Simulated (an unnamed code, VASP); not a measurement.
## Two plane-wave programs on Cu

```
Cu
1.0
     0.00000    1.75882    1.75882
     1.75882    0.00000    1.75882
     1.75882    1.75882    0.00000
Cu
1
Direct
  0.00000 0.00000 0.00000
```

Alike in both runs: task single point; functional LDA; k mesh 15 × 15 × 15; no spin polarisation.

```csv
,VASP,unnamed code
version,VASP 6.6.1,unnamed code
potentials or method,"VASP PAW LDA potentials, release 64 (Cu), cutoff 520 eV","plane waves (420 eV) with PAW, scalar-relativistic"
occupations,"methfessel-paxton of order 1, width 0.01 eV","cold, width 0.01 eV"
valence electrons in the cell,11,19
```

```csv
,VASP,unnamed code,unnamed code less VASP
pressure (GPa),0.7,-0.1,-0.85
```

LDA's correlation is that of Perdew and Zunger in VASP and of Perdew and Wang (1992) in the unnamed code. VASP's potentials hold 11 valence electrons a cell and the unnamed code's 19, so a difference there can come from the potentials and not from the codes.

Cost of the runs:

|  | VASP | unnamed code |
| --- | --- | --- |
| wall time | not given | 1.2 s |
| run on | 1 core | 2 threads |
| processor | Intel Xeon 6975P-C | Arm Neoverse N1 |
| launch command | `mpirun -np 1 vasp_std > vasp.out` | `dft run input.yaml --threads 2 --pin off --max-ram 5120MiB --backend cpu --events-out ev --progress --plain --runs-dir out` |

Each time is that of a single run on a host shared with other jobs, which can slow it. A time includes anything else that the run computed. The unnamed code was a development build.
